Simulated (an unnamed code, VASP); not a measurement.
## One calculation of Pb, two programs

Contents of POSCAR:

```
Pb
1.0
    3.4800000000      0.0000000000      0.0000000000
   -1.7400000000      3.0137684052      0.0000000000
    0.0000000000      0.0000000000      5.5900000000
Pb
2
Direct
    0.6666666667      0.3333333333      0.7500000000
    0.3333333333      0.6666666667      0.2500000000
```

INCAR.step1

```
ALGO     = Normal         # electronic algorithm
EDIFF    = 1E-4           # SCF threshold, eV
ENCUT    = 600            # plane-wave cutoff, eV
GGA      = PE             # functional
ISMEAR   = -1             # smearing method
LASPH    = T              # aspherical terms in the spheres
LCHARG   = F              # write CHGCAR
LREAL    = F              # projectors in reciprocal space
LWAVE    = T              # write WAVECAR
NELM     = 80             # most SCF steps
PREC     = Accurate       # precision mode
SIGMA    = 0.05           # smearing width, eV
```

INCAR.step2

```
ALGO     = Normal         # electronic algorithm
EDIFF    = 1E-6           # SCF threshold, eV
EDIFFG   = -0.01          # ionic threshold
ENCUT    = 600            # plane-wave cutoff, eV
IBRION   = 2              # ionic algorithm
ISIF     = 3              # what is computed and relaxed
ISMEAR   = -1             # smearing method
ISTART   = 1            
LASPH    = T              # aspherical terms in the spheres
LCHARG   = F              # write CHGCAR
LMIXTAU  = T            
LREAL    = F              # projectors in reciprocal space
LWAVE    = F              # write WAVECAR
METAGGA  = R2SCAN         # meta-GGA
NELM     = 80             # most SCF steps
NSW      = 60             # ionic steps
PREC     = Accurate       # precision mode
SIGMA    = 0.05           # smearing width, eV
```

Contents of KPOINTS:

```
k-points
0
Gamma
  9 9 5
```

The input input.yaml:

```yaml
crystal:
  lattice:
    - [3.48, 0.0, 0.0]
    - [-1.74, 3.0137684052, 0.0]
    - [0.0, 0.0, 5.59]
  atoms:
    - { symbol: Pb, position: [0.6666666667, 0.3333333333, 0.75] }
    - { symbol: Pb, position: [0.3333333333, 0.6666666667, 0.25] }
hamiltonian:
  xc: r2scan
  pseudopotentials: { kind: paw }
kpoints:
  mp_grid: { grid: [9, 9, 5] }
scf:
  occupations: { method: fermi_dirac, width: 0.05 }
output:
  forces: true
  stress: true
  eigenvalues: true
relax:
  f_tol: 0.01
  max_steps: 40
  cell: { stress_tol: 0.05 }
```

Alike in both runs: task relaxation of cell and atoms; functional r2SCAN; k mesh 9 × 9 × 5; occupations fermi-dirac, width 0.05 eV; no spin polarisation.

```csv
,VASP,unnamed code
version,VASP 6.6.1,unnamed code
potentials or method,"VASP PAW PBE potentials, release 64 (Pb_d)",unnamed-code PAW
plane-wave cutoff (eV),600,500
valence electrons in the cell,28,28
```

The unnamed code gave:

| Quantity | Value |
| --- | --- |
| gap on the k mesh at the Fermi level, each at its own relaxed structure (eV) | none |
| relaxed volume (Å³/atom) | 30.90 |
| relaxed length of the cell vector where the two differ most in proportion (Å) | 3.468 |

Task: What did VASP give for the same quantities?

Result: gap on the k mesh at the Fermi level, each at its own relaxed structure (eV): none; relaxed volume (Å³/atom): 30.93; relaxed length of the cell vector where the two differ most in proportion (Å): 3.469.

VASP's potentials were made for PBE, not for r2SCAN. A gap of «none» marks a metal or a gap that the smearing closes.

Neither program's run includes spin-orbit coupling. Noted on the unnamed code's run: the plane-wave basis is chosen anew once the cell has moved, so the energies of steps on either side of that aren't comparable.

Cost of the runs:

- unnamed code: 18 s of wall time on 2 threads of an Arm Neoverse V2, started by `dft run input.yaml --threads 2 --pin off --max-ram 5632MiB --backend cpu --events-out ev --progress --plain --runs-dir out`.

Each run was timed once on a host shared with other jobs, which can slow it. The unnamed code's time covers its whole relaxation, of 7 steps. The unnamed code was a development build.
